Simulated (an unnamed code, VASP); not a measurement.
CrO2 in VASP and in the unnamed code

File INCAR:

```
  ALGO = Normal
  EDIFF = 1E-6
  ENCUT = 700
  GGA = PE
  GGA_COMPAT = False
  ISIF = 2
  ISMEAR = -1
  ISPIN = 2
  LASPH = True
  LCHARG = True
  LDAU = True
  LDAUJ = 0 0
  LDAUL = 2 -1
  LDAUPRINT = 1
  LDAUTYPE = 2
  LDAUU = 3.7 0
  LELF = True
  LMAXMIX = 4
  LORBIT = 11
  LREAL = False
  LVHAR = True
  LWAVE = False
  MAGMOM = 3 -3 0 0 0 0
  NBANDS = 39
  NELM = 200
  PREC = Accurate
  SIGMA = 0.05
```

File KPOINTS:

```
k-points
0
Gamma
  4 4 6
```

Contents of POSCAR:

```
CrO2
1.0
    4.4100000000      0.0000000000      0.0000000000
    0.0000000000      4.4100000000      0.0000000000
    0.0000000000      0.0000000000      2.9100000000
Cr O
2 4
Direct
    0.0000000000      0.0000000000      0.0000000000
    0.5000000000      0.5000000000      0.5000000000
    0.3000000000      0.3000000000      0.0000000000
    0.2000000000      0.8000000000      0.5000000000
    0.7000000000      0.7000000000      0.0000000000
    0.8000000000      0.2000000000      0.5000000000
```

Input for the unnamed code:

```yaml
crystal:
  lattice:
    - [4.41, 0.0, 0.0]
    - [0.0, 4.41, 0.0]
    - [0.0, 0.0, 2.91]
  atoms:
    - { symbol: Cr, position: [0.0, 0.0, 0.0], spin: 3.0 }
    - { symbol: Cr, position: [0.5, 0.5, 0.5], spin: -3.0 }
    - { symbol: O, position: [0.3, 0.3, 0.0] }
    - { symbol: O, position: [0.2, 0.8, 0.5] }
    - { symbol: O, position: [0.7, 0.7, 0.0] }
    - { symbol: O, position: [0.8, 0.2, 0.5] }
magnetization:
  spin_polarized: true
hamiltonian:
  xc: pbe
  pseudopotentials: { kind: paw }
  hubbard: { sites: [{ species: Cr, l: d, u_eff: 3.7 }] }
basis:
  ecutwfc: 420
kpoints:
  mp_grid: { grid: [4, 4, 6] }
scf:
  occupations: { method: fermi_dirac, width: 0.05 }
  lower_state_search: "off"
output:
  forces: true
  stress: true
```

Alike in both runs: task single point; functional PBE; k mesh 4 × 4 × 6; occupations fermi-dirac, width 0.05 eV; collinear spin; Hubbard terms Cr d U = 3.7 eV.

```csv
,VASP,unnamed code
version,VASP 6.6.1,unnamed code
potentials or method,"VASP PAW PBE potentials, release 64 (Cr_sv, O)","PAW, plane waves, scalar-relativistic"
plane-wave cutoff (eV),700,420
valence electrons in the cell,52,52
```

VASP gave:

| Quantity | Value |
| --- | --- |
| pressure (GPa) | 8.8 |
| traceless stress, the component that is largest in VASP (GPa) | 3.07 |
| rms of the force components (eV/Å) | 0.091 |
| net moment per atom (μB) | 0.00 |
| size of the moment on the site where the two differ most (μB) | 1.88 |

Task: What did the unnamed code give for the same quantities?

Result: Pressure (GPa): 9.3; traceless stress, the component that is largest in VASP (GPa): 3.62; rms of the force components (eV/Å): 0.094; net moment per atom (μB): 0.00; size of the moment on the site where the two differ most (μB): 1.70.

Site moments also hang on the region over which each program counts them. The programs project onto different local orbitals, so the same U acts differently, and such runs can settle in different states. Atom by atom the forces differ by 0.003 eV/Å (rms over components). The unnamed code's warnings: filled band counts differ across k points.
